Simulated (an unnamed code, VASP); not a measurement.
# Two plane-wave programs on SiW3

INCAR

```
PREC     = Accurate       # precision mode
ENCUT    = 520            # plane-wave cutoff, eV
EDIFF    = 1E-6           # SCF threshold, eV
ISMEAR   = 0              # smearing method
SIGMA    = 0.15           # smearing width, eV
LREAL    = False          # projectors in reciprocal space
LASPH    = True           # aspherical terms in the spheres
NELM     = 100            # most SCF steps
ALGO     = Fast           # electronic algorithm
ISIF     = 2              # what is computed and relaxed
LWAVE    = False          # write WAVECAR
LCHARG   = False          # write CHGCAR
GGA      = PS             # functional
NBANDS   = 31             # bands
```

The input KPOINTS:

```
regular mesh
0
Gamma
  14 14 14
```

POSCAR

```
SiW3
1.0
   -2.5771952861      2.5771952861      2.7318270033
    2.5771952861     -2.5771952861      2.7318270033
    2.5771952861      2.5771952861     -2.7318270033
Si W
1 3
Direct
    0.0000000000      0.0000000000      0.0000000000
    0.5000000000      0.5000000000      0.0000000000
    0.5000000000      0.0000000000      0.5000000000
    0.0000000000      0.5000000000      0.5000000000
```

Input for the unnamed code:

```yaml
crystal:
  lattice:
    - [-2.5771952861, 2.5771952861, 2.7318270033]
    - [2.5771952861, -2.5771952861, 2.7318270033]
    - [2.5771952861, 2.5771952861, -2.7318270033]
  atoms:
    - { symbol: Si, position: [0.0, 0.0, 0.0] }
    - { symbol: W, position: [0.5, 0.5, 0.0] }
    - { symbol: W, position: [0.5, 0.0, 0.5] }
    - { symbol: W, position: [0.0, 0.5, 0.5] }
basis:
  ecutwfc: 420
kpoints:
  mp_grid: { grid: [14, 14, 14] }
hamiltonian:
  xc: pbesol
scf:
  occupations: { method: gaussian, width: 0.15 }
output:
  forces: true
  stress: true
  eigenvalues: true
```

Change from the starting cell: strain +0.0600 x Voigt [0, 0, 1, 0, 0, 0], atoms carried along.

Alike in both runs: task single point; functional PBEsol; k mesh 14 × 14 × 14; occupations gaussian, width 0.15 eV; no spin polarisation.

|  | VASP | unnamed code |
| --- | --- | --- |
| version | VASP 6.6.1 | unnamed code |
| potentials or method | VASP PAW PBE potentials, release 64 (Si, W_sv) | scalar-relativistic, plane waves, PAW |
| plane-wave cutoff (eV) | 520 | 420 |
| valence electrons in the cell | 46 | 46 |

VASP gave:

| Item | Value |
| --- | --- |
| gap on the k mesh at the Fermi level (eV) | none |
| pressure (GPa) | -9.0 |
| traceless stress, the component that is largest in VASP (GPa) | -10.02 |

Q: Which values does the unnamed code return?

A: gap on the k mesh at the Fermi level (eV): none; pressure (GPa): -9.3; traceless stress, the component that is largest in VASP (GPa): -9.81.

VASP's potentials were made for PBE, not for PBEsol. A gap of «none» marks a metal or a gap that the smearing closes.

Neither program's run includes spin-orbit coupling.

How long it took:

- unnamed code: 25 s of wall time on 1 thread of an Intel Xeon Platinum 8259CL (Skylake/Cascade Lake), started by `dft run input.yaml --threads 1 --pin off --max-ram 2560MiB --backend cpu --events-out ev --progress --plain --runs-dir out`.

Each time is that of a single run on a host shared with other jobs, which can slow it. A time includes anything else that the run computed. The unnamed code was a development build. These times show the scale of the cost.
